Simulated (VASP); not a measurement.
# Te (P3_121) in VASP: a series of runs, part 2 of 2

VASP 6.6.1. The steps go on from the part before.

## Step 3: Single point, PBE

The input, INCAR:

```
SYSTEM = Te
ALGO = Normal ; EDIFF = 1E-6
ENCUT = 520 ; GGA = PE
ISIF = 2 ; ISMEAR = 0
LASPH = .TRUE. ; LCHARG = .TRUE.
LELF = .TRUE. ; LREAL = .FALSE.
LVHAR = .TRUE. ; LWAVE = .FALSE.
NBANDS = 16 ; NELM = 60
PREC = Accurate ; SIGMA = 0.015
```

The input, KPOINTS:

```
k-points
0
G
  7 7 5
  0 0 0
```

The input, POSCAR:

```
Te
1.0
    4.4540000000      0.0000000000      0.0000000000
   -2.2270000000      3.8572771485      0.0000000000
    0.0000000000      0.0000000000      5.9240000000
Te
3
Direct
    0.7310000000      0.7310000000      0.0000000000
    0.0000000000      0.2690000000      0.6666666667
    0.2690000000      0.0000000000      0.3333333333
```

Potentials or basis: VASP PAW PBE potentials, release 64 (Te).

The run is started by

```bash
> cat potpaw_PBE.64/Te/POTCAR > POTCAR
> mpirun -np 1 vasp_std > vasp.out
```

OUTCAR:

```text
SYSTEM = Te
   EDIFF = 1E-6
   ENCUT = 520
   GGA = PE
   ISIF = 2
   ISMEAR = 0
   LASPH = .TRUE.
   LREAL = .FALSE.
   NELM = 60
   PREC = Accurate

 ion  position               nearest neighbor table
   1  0.731  0.731  0.000-   3 2.86   2 2.86   3 3.47   2 3.47   2 3.47   3 3.47
   2  0.000  0.269  0.667-   1 2.86   3 2.86   1 3.47   1 3.47   3 3.47   3 3.47
   3  0.269  0.000  0.333-   1 2.86   2 2.86   1 3.47   1 3.47   2 3.47   2 3.47

  LATTYP: Found a hexagonal cell.
 ALAT       =     4.4540000000
 C/A-ratio  =     1.3300404131

  Lattice vectors:

 A1 = (   4.4540000000,   0.0000000000,   0.0000000000)
 A2 = (  -2.2270000000,   3.8572771485,   0.0000000000)
 A3 = (   0.0000000000,   0.0000000000,   5.9240000000)

Analysis of symmetry for initial positions (statically):
=====================================================================
 Subroutine PRICEL returns:
 Original cell was already a primitive cell.

 Routine SETGRP: Setting up the symmetry group for a
 hexagonal supercell.

[... 169 lines left out ...]
  energy without entropy =       -9.41704950  energy(sigma->0) =       -9.41704950

 E-fermi :   5.9017     XC(G=0):  -9.0718

 val. band max:        5.7932240426   @ k =   0.2857   0.2857   0.4000
 cond. band min:       6.4207393206   @ k =   0.0000   0.0000   0.4000
 fundamental gap:      0.6275152780
 Fermi energy:         5.9017277451

 k-point     1 :       0.0000    0.0000    0.0000
  band No.  band energies     occupation
      1      -7.6623      2.00000
      2      -4.3597      2.00000
      3      -4.3597      2.00000
      4       2.8942      2.00000
      5       3.2079      2.00000
      6       3.2079      2.00000
[... 433 lines left out ...]
      3      -3.3543      2.00000
      4       1.4187      2.00000
      5       2.4738      2.00000
      6       2.6807      2.00000
[... 8 lines left out ...]
     15      11.9494      0.00000
     16      12.5828      0.00000

 [... further k-points ...]

------------------------ aborting loop because EDIFF is reached ----------------------------------------

  FORCE on cell =-STRESS in cart. coord.  units (eV):
  Direction    XX          YY          ZZ          XY          YZ          ZX
  --------------------------------------------------------------------------------------
  -------------------------------------------------------------------------------------
  Total        0.8342693      0.8342693      1.1027706      0.0000000      0.0000000      0.0000000
  in kB       13.1332057     13.1332057     17.3599976      0.0000000      0.0000000      0.0000000
  external PRESSURE =      14.5421363 kB  Pullay stress =       0.0000000 kB

 VOLUME and BASIS-vectors are now :
 -----------------------------------------------------------------------------
  energy-cutoff  :      520.00
  volume of cell :      101.78
      direct lattice vectors                 reciprocal lattice vectors
     4.454000000  0.000000000  0.000000000     0.224517288  0.129625117  0.000000000
    -2.227000000  3.857277149  0.000000000     0.000000000  0.259250233  0.000000000
     0.000000000  0.000000000  5.924000000     0.000000000  0.000000000  0.168804862

 POSITION                                       TOTAL-FORCE (eV/Angst)
 -----------------------------------------------------------------------------------
      1.62794      2.81967      0.00000        -0.079977     -0.138524     -0.000000
     -0.59906      1.03761      3.94933        -0.079977      0.138524     -0.000000
      1.19813      0.00000      1.97467         0.159954      0.000000      0.000000
 -----------------------------------------------------------------------------------
    total drift:                               -0.000000     -0.000000      0.000000

  FREE ENERGIE OF THE ION-ELECTRON SYSTEM (eV)
  ---------------------------------------------------
  free  energy   TOTEN  =        -9.4170494985 eV

  energy  without entropy=       -9.4170494985  energy(sigma->0) =       -9.41704950
```

stdout:

```text
POSCAR found type information on POSCAR Te
 POSCAR found :  1 types and       3 ions
 scaLAPACK will be used
 LDA part: xc-table for (Slater+PW92), standard interpolation
 POSCAR, INCAR and KPOINTS ok, starting setup
 FFT: planning ... GRIDC
 FFT: planning ... GRID_SOFT
 FFT: planning ... GRID
 WAVECAR not read
 entering main loop
```

Wall time 23 s (1 thread of AMD EPYC 9R45 (Zen 5), shared host); peak memory 0.21 GiB.

Results:

| Property | Result |
| --- | --- |
| Free energy | -9.4170 eV |
| Pressure | 1.5 GPa |
| Largest force | 0.160 eV/Å |
| Band gap on the k mesh | 0.63 eV (least direct gap 0.78 eV) |

Forces on the atoms (eV/Å):
```
Te  -0.080 -0.139  0.000
Te  -0.080  0.139  0.000
Te   0.160  0.000  0.000
```

Caveat: spin-orbit coupling is left out, which moves the levels of the heavy elements.

## Step 4: Single point, r2SCAN, non-collinear spin, zero start, spin-orbit coupling

POSCAR is that of step 3.

The input, INCAR.step1:

```
SYSTEM = Te
  PREC = Accurate
  ENCUT = 520
  ISMEAR = -1
  SIGMA = 0.05
  LREAL = .False.
  LASPH = .True.
  NELM = 150
  LNONCOLLINEAR = .True.
  MAGMOM = 0 0 0 0 0 0 0 0 0
  LSORBIT = .True.
  GGA_COMPAT = .False.
  NBANDS = 31
  GGA = PE
  ALGO = Normal
  EDIFF = 1E-4
  LWAVE = .True.
  LCHARG = .False.
```

The input, INCAR.step2:

```
SYSTEM = Te
  PREC = Accurate
  ENCUT = 520
  EDIFF = 1E-6
  ISMEAR = -1
  SIGMA = 0.05
  LREAL = .False.
  LASPH = .True.
  NELM = 150
  ALGO = Normal
  ISIF = 2
  LWAVE = .False.
  LCHARG = .False.
  LNONCOLLINEAR = .True.
  MAGMOM = 0 0 0 0 0 0 0 0 0
  LORBIT = 11
  LSORBIT = .True.
  GGA_COMPAT = .False.
  LORBMOM = .True.
  METAGGA = R2SCAN
  LMIXTAU = .True.
  NBANDS = 31
  ISTART = 1
```

The input, KPOINTS:

```
regular mesh
0
Gamma
  5 5 4
  0 0 0
```

The run is started by

```bash
> cat potpaw_PBE.64/Te/POTCAR > POTCAR
> cp INCAR.step1 INCAR
> mpirun -np 1 vasp_ncl > vasp.out
> cp INCAR.step2 INCAR
> mpirun -np 1 vasp_ncl > vasp.out
```

Wall time 7.5 min (1 thread of AMD EPYC 9R45 (Zen 5), shared host); peak memory 0.59 GiB.

Results (log left out):

* Free energy: -76.5454 eV
* Pressure: 1.2 GPa
* Largest force: 0.042 eV/Å
* Net moment: 0.00 μB per cell
* Valence electrons inside the program's atomic spheres: Te 3.32

Forces in eV/Å, atoms in the order of the input:
```
Te   0.021  0.036  0.000
Te   0.021 -0.036  0.000
Te  -0.042  0.000  0.000
```

Stress tensor (GPa, compression positive):
```
1.11 0.00 0.00
0.00 1.11 0.00
0.00 0.00 1.45
```

Moments on the atoms (μB; x, y, z):
```
Te  0.00 0.00 0.00
Te  0.00 0.00 0.00
Te  0.00 0.00 0.00
```

Caveat: the PAW data sets were made with another functional, which shifts forces and pressure a little.

## Step 5: Overview

```tsv
level	spin	k mesh	smearing	gap on the mesh (eV)	pressure (GPa)	largest force (eV/Å)
PBE	off	7 × 7 × 5	gaussian 0.014 eV	0.63	1.5	0.16
PBE	off	7 × 7 × 5	gaussian 0.015 eV	0.63	1.5	0.16
r2SCAN	non-collinear, zero start, SOC	5 × 5 × 4	fermi-dirac 0.05 eV	-	1.2	0.04
```

Alike in all rows: task single point; potentials or basis VASP PAW PBE potentials, release 64 (Te); cell as given; cutoff (eV) 520.

Caveats: spin-orbit coupling is left out, which moves the levels of the heavy elements (at least some runs); the PAW data sets were made with another functional, which shifts forces and pressure a little (at least some runs).

Absolute energies hang on the potentials; compare differences alone.
